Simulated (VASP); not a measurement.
# WS2 in VASP: single point with HSE06

Aim: the single point of WS2 with HSE06.

All numbers are computed with VASP 6.6.1; they aren't measurements. Logs are shortened: lines on timing, memory, paths and dates and some standing lists are left out, and cuts for length are marked.

## (1) The cell of the first run

The cell holds a slab with vacuum, 3 atoms: a = 3.212 Å, b = 3.188 Å, c = 30.833 Å, α = 90.00°, β = 90.00°, γ = 120.25°.

## (2) Single point, HSE06 (uniaxial x strain +1.0%)

The input, POSCAR:

```
WS2
1.0
    3.2121141405      0.0000000000      0.0000000000
   -1.6060570703      2.7542301441      0.0000000000
    0.0000000000      0.0000000000     30.8325707176
W S
1 2
Direct
    0.3330028690      0.6660057380      0.2918991116
    0.6668318988      0.3336637977      0.3423004083
    0.6668318988      0.3336637977      0.2414978149
```

The input, INCAR.step1:

```
PREC = Accurate
ENCUT = 520
EDIFF = 1E-5
ISMEAR = 0
SIGMA = 0.01
LREAL = F
LASPH = T
NELM = 80
ALGO = Normal
ISIF = 2
LWAVE = T
LCHARG = F
LDIPOL = T
IDIPOL = 3
DIPOL = 0.5 0.5 0.292
GGA = PE
NBANDS = 20
```

The input, INCAR.step2:

```
PREC = Accurate
ENCUT = 520
EDIFF = 1E-6
ISMEAR = 0
SIGMA = 0.01
LREAL = F
LASPH = T
NELM = 80
ALGO = Normal
ISIF = 2
LWAVE = F
LCHARG = F
LDIPOL = T
IDIPOL = 3
DIPOL = 0.5 0.5 0.292
GGA = PE
LHFCALC = T
HFSCREEN = 0.2079
PRECFOCK = Normal
ISTART = 1
NBANDS = 20
```

The input, KPOINTS:

```
regular mesh
0
Gamma
  6 6 1
```

Potentials or basis: VASP PAW PBE potentials, release 64 (W_sv, S).

Command:

```console
$ cat potpaw_PBE.64/W_sv/POTCAR potpaw_PBE.64/S/POTCAR > POTCAR
$ cp INCAR.step1 INCAR
$ mpirun -np 1 vasp_std > vasp.out
$ cp INCAR.step2 INCAR
$ mpirun -np 1 vasp_std > vasp.out
```

OUTCAR:

```text
PREC = Accurate
   ENCUT = 520
   EDIFF = 1E-6
   ISMEAR = 0
   LREAL = F
   LASPH = T
   NELM = 80
   ISIF = 2
   GGA = PE
   LHFCALC = T
   HFSCREEN = 0.2079
   PRECFOCK = Normal
   ISTART = 1

 ion  position               nearest neighbor table
   1  0.333  0.666  0.292-   2 2.41   3 2.41   2 2.41   3 2.41   2 2.41   3 2.41
   2  0.667  0.334  0.342-   1 2.41   1 2.41   1 2.41
   3  0.667  0.334  0.241-   1 2.41   1 2.41   1 2.41

  Warning from LATTYP: Monoclinic adjustment (A1->A3, A2->A1, A3->A2)!
  LATTYP: Found a base centered orthorhombic cell.
 ALAT       =     3.2121141405
 B/A-ratio  =     1.7149017897
 C/A-ratio  =     9.5988403179

  Lattice vectors:

 A1 = (   1.6060570703,  -2.7542301441,   0.0000000000)
 A2 = (   1.6060570702,   2.7542301441,   0.0000000000)
 A3 = (   0.0000000000,   0.0000000000,  30.8325707176)

Analysis of symmetry for initial positions (statically):
=====================================================================
 Subroutine PRICEL returns:
 Original cell was already a primitive cell.

 Routine SETGRP: Setting up the symmetry group for a
 base centered orthorhombic supercell.

 Subroutine GETGRP returns: Found  4 space group operations
 (whereof  2 operations were pure point group operations)
 out of a pool of  8 trial point group operations.

The static configuration has the point symmetry C_1h.
 The point group associated with its full space group is C_2v.

Analysis of symmetry for dynamics (positions and initial velocities):
=====================================================================
 Subroutine PRICEL returns:
 Original cell was already a primitive cell.

 Routine SETGRP: Setting up the symmetry group for a
 base centered orthorhombic supercell.

 Subroutine GETGRP returns: Found  4 space group operations
 (whereof  2 operations were pure point group operations)
 out of a pool of  8 trial point group operations.

The dynamic configuration has the point symmetry C_1h.
 The point group associated with its full space group is C_2v.

 Subroutine INISYM returns: Found  4 space group operations
 (whereof  2 operations are pure point group operations),
 and found     1 'primitive' translations

----------------------------------------------------------------------------------------

                                     Primitive cell

  volume of cell :     272.7727

  direct lattice vectors                    reciprocal lattice vectors
     3.212114141  0.000000000  0.000000000     0.311321440  0.181538932  0.000000000
    -1.606057070  2.754230144  0.000000000     0.000000000  0.363077865  0.000000000
     0.000000000  0.000000000 30.832570718     0.000000000  0.000000000  0.032433235

  length of vectors
     3.212114141  3.188291549 30.832570718     0.360385104  0.363077865  0.032433235

  position of ions in fractional coordinates (direct lattice)
     0.333002869  0.666005738  0.291899112
     0.666831899  0.333663798  0.342300408
     0.666831899  0.333663798  0.241497815

  ion indices of the primitive-cell ions
   primitive index   ion index
                 1           1
                 2           2
                 3           3

----------------------------------------------------------------------------------------

 KPOINTS: regular mesh

Automatic generation of k-mesh.
 Grid dimensions read from file:
 generate k-points for:    6    6    1

 Generating k-lattice:

  Cartesian coordinates                     Fractional coordinates (reciprocal lattice)
     0.051886907  0.030256489  0.000000000     0.166666667  0.000000000  0.000000000
     0.000000000  0.060512977  0.000000000     0.000000000  0.166666667  0.000000000
     0.000000000  0.000000000  0.032433235     0.000000000  0.000000000  1.000000000

  Length of vectors
     0.060064184  0.060512977  0.032433235

  Shift w.r.t. Gamma in fractional coordinates (k-lattice)
     0.000000000  0.000000000  0.000000000

 Subroutine IBZKPT returns following result:
 ===========================================

 Found     13 irreducible k-points:

 Following reciprocal coordinates:
            Coordinates               Weight
  0.000000  0.000000  0.000000      1.000000
  0.166667 -0.000000  0.000000      4.000000
  0.333333  0.000000  0.000000      4.000000
  0.500000  0.000000  0.000000      2.000000
  0.000000  0.166667  0.000000      2.000000
  0.166667  0.166667  0.000000      4.000000
  0.333333  0.166667  0.000000      4.000000
  0.500000  0.166667  0.000000      4.000000
 -0.333333  0.166667  0.000000      2.000000
  0.000000  0.333333  0.000000      2.000000
  0.166667  0.333333  0.000000      4.000000
  0.333333  0.333333  0.000000      2.000000
  0.000000  0.500000  0.000000      1.000000
   k-points           NKPTS =     13   k-points in BZ     NKDIM =     36   number of bands    NBANDS=     20
   number of dos      NEDOS =    301   number of ions     NIONS =      3
   total plane-waves  NPLWV = 138240
   dimension x,y,z NGX =    24 NGY =   24 NGZ =  240
   dimension x,y,z NGXF=    48 NGYF=   48 NGZF=  480
   ions per type =               1   2
   NGX,Y,Z   is equivalent  to a cutoff of  12.42, 12.51, 12.94 a.u.
   NGXF,Y,Z  is equivalent  to a cutoff of  24.84, 25.03, 25.88 a.u.
 SYSTEM =  unknown system
   PREC   = accura    normal or accurate (medium, high low for compatibility)
   ISTART =      1    job   : 0-new  1-cont  2-samecut
   ICHARG =      0    charge: 1-file 2-atom 10-const
   ISPIN  =      1    spin polarized calculation?
   LNONCOLLINEAR =      F non collinear calculations
   LSORBIT =      F    spin-orbit coupling
   LASPH  =      T    aspherical Exc in radial PAW
   ENCUT  =  520.0 eV  38.22 Ry    6.18 a.u.   5.97  5.93 57.33*2*pi/ulx,y,z
   NELM   =     80;   NELMIN=  2; NELMDL=  0     # of ELM steps
   EDIFF  = 0.1E-05   stopping-criterion for ELM
   LREAL  =      F    real-space projection
   EDIFFG = 0.1E-04   stopping-criterion for IOM
   NSW    =      0    number of steps for IOM
   IBRION =     -1    ionic relax: 0-MD 1-quasi-New 2-CG
   NFREE  =      0    steps in history (QN), initial steepest desc. (CG)
   ISIF   =      2    stress and relaxation
   ISYM   =      3    0-nonsym 1-usesym 2-fastsym
   POTIM  = 0.5000    time-step for ionic-motion
   TEBEG  =    0.0;   TEEND  =   0.0 temperature during run
   PSTRESS=    0.0 pullay stress
   NELECT =      26.0000    total number of electrons
   NUPDOWN=      -1.0000    fix difference up-down
   EMIN   =  10.00;   EMAX   =-10.00  energy-range for DOS
   EFERMI =   0.00;   METHOD = LEGACY
   ISMEAR =     0;   SIGMA  =   0.01  broadening in eV -4-tet -1-fermi 0-gaus
   EFERMI_NEDOS =   21; number of points for ismear=-14 and -15
   IALGO  =     38    algorithm
   IMIX   =      1    mixing-type and parameters
     AMIX     =   0.40;   BMIX     =  1.00
     AMIX_MAG =   1.60;   BMIX_MAG =  1.00
  volume/ion in A,a.u.               =      90.92       613.59
  Fermi-wavevector in a.u.,A,eV,Ry     =   0.747823  1.413181  7.608917  0.559240
  Thomas-Fermi vector in A             =   1.843968
   LORBIT       =      0    0 simple, 1 ext, 2 COOP (PROOUT), +10 PAW based schemes
   GGA     = PE    functional components
   LHFCALC =     T    Hartree Fock is set to
   PRECFOCK=normal    Normal, Fast or Accurate (Low or Medium for compatibility)
   ENCUT4O =  -1.0   cutoff for four orbital integrals eV
   NKREDX  =     1    reduce k-point grid by
   NKREDY  =     1    reduce k-point grid by
   NKREDZ  =     1    reduce k-point grid by
   AEXX    =    0.2500 exact exchange contribution
   HFSCREEN=    0.2079 screening length (either q_TF or 0.3 A-1)
   HFSCREENC=   0.2079 screening length for correlation (either q_TF or 0.3 A-1)
   ENCUTFOCK=  -1.0 apply spherical cutoff to Coloumb kernel
   IVDW    =     0    specifies the selected vdW correction
   LEPSILON=     F    determine dielectric tensor
   LRPA    =     F    only Hartree local field effects (RPA)
 non-spin polarized calculation
 Gauss-broadening in eV      SIGMA  =   0.01
  energy-cutoff  :      520.00
  volume of cell :      272.77
 maximum number of plane-waves:      7394
  NGX = 18; NGY = 18; NGZ =180

 number of electron      26.0000003 magnetization

 dipolmoment           0.000000      0.000000      0.000001 electrons x Angstroem

 Free energy of the ion-electron system (eV)
  ---------------------------------------------------
  ext. energy  EPLUGINS =         0.00000000
  ---------------------------------------------------
  free energy    TOTEN  =       -28.09989352 eV

  energy without entropy =      -28.09989352  energy(sigma->0) =      -28.09989352

 E-fermi :  -3.5370     XC(G=0):  -2.0464

 val. band max:       -3.6379787546   @ k =   0.0000   0.0000   0.0000
 cond. band min:      -1.4523420201   @ k =   0.3333   0.3333   0.0000
 fundamental gap:      2.1856367345
 Fermi energy:        -3.5369500740

 k-point     1 :       0.0000    0.0000    0.0000
  band No.  band energies     occupation
      1     -81.7144      2.00000
      2     -44.4862      2.00000
      3     -44.3182      2.00000
      4     -44.3018      2.00000
      5     -20.0593      2.00000
      6     -18.2288      2.00000
[... 12 lines left out ...]
     19       2.2605      0.00000
     20       2.5121      0.00000

 k-point     2 :       0.1667   -0.0000    0.0000
  band No.  band energies     occupation
      1     -81.7093      2.00000
      2     -44.4684      2.00000
      3     -44.4153      2.00000
      4     -44.3288      2.00000
      5     -19.5844      2.00000
      6     -18.0649      2.00000
[... 12 lines left out ...]
     19       2.8028      0.00000
     20       3.1193      0.00000
[... 212 lines left out ...]
      3     -44.5761      2.00000
      4     -44.4043      2.00000
      5     -17.4369      2.00000
      6     -17.2927      2.00000
[... 12 lines left out ...]
     19       4.2293      0.00000
     20       6.5303      0.00000

 k-point    13 :       0.0000    0.5000    0.0000
  band No.  band energies     occupation
      1     -81.6930      2.00000
      2     -44.7066      2.00000
      3     -44.4163      2.00000
      4     -44.4116      2.00000
      5     -17.7520      2.00000
      6     -17.4369      2.00000
[... 12 lines left out ...]
     19       4.8533      0.00000
     20       5.1813      0.00000

------------------------ aborting loop because EDIFF is reached ----------------------------------------

 vacuum level on the upper side and lower side of the slab       (xc-potential included)         0.001         0.001

  FORCE on cell =-STRESS in cart. coord.  units (eV):
  Direction    XX          YY          ZZ          XY          YZ          ZX
  --------------------------------------------------------------------------------------
  -------------------------------------------------------------------------------------
  Total       -1.9417723     -1.2998315     -0.8093685      0.0000000      0.0000000      0.0000000
  in kB      -11.4053323     -7.6347833     -4.7539647      0.0000000      0.0000000      0.0000000
  external PRESSURE =      -7.9313601 kB  Pullay stress =       0.0000000 kB

 VOLUME and BASIS-vectors are now :
 -----------------------------------------------------------------------------
  energy-cutoff  :      520.00
  volume of cell :      272.77
      direct lattice vectors                 reciprocal lattice vectors
     3.212114141  0.000000000  0.000000000     0.311321440  0.181538932  0.000000000
    -1.606057070  2.754230144  0.000000000     0.000000000  0.363077865  0.000000000
     0.000000000  0.000000000 30.832570718     0.000000000  0.000000000  0.032433235

 POSITION                                       TOTAL-FORCE (eV/Angst)
 -----------------------------------------------------------------------------------
     -0.00000      1.83433      9.00000        -0.000000      0.000536     -0.000000
      1.60606      0.91899     10.55400         0.000000     -0.000268     -0.248926
      1.60606      0.91899      7.44600         0.000000     -0.000268      0.248926
 -----------------------------------------------------------------------------------
    total drift:                               -0.000000     -0.000027     -0.000006

  FREE ENERGIE OF THE ION-ELECTRON SYSTEM (eV)
  ---------------------------------------------------
  free  energy   TOTEN  =       -28.0998935207 eV

  energy  without entropy=      -28.0998935207  energy(sigma->0) =      -28.09989352

 vacuum level on the upper side and lower side of the slab         2.451         2.451
```

Run time: 1.6 h. Hardware: 1 thread of Oxide Virtual Turin-like, shared host; peak memory 0.51 GiB.

What came out:

| Item | Value |
| --- | --- |
| Free energy | -28.0999 eV |
| Largest force | 0.249 eV/Å |
| Band gap on the k mesh | 2.19 eV (least direct gap 2.21 eV) |

Forces in eV/Å, atoms in the order of the input:
```
W    0.000  0.001  0.000
S    0.000  0.000 -0.249
S    0.000  0.000  0.249
```

Caveat: the cell differs from its parent crystal (uniaxial x strain +1.0%); the PAW data sets were made with another functional, which shifts forces and pressure a little; spin-orbit coupling is left out, which moves the levels of the heavy elements.
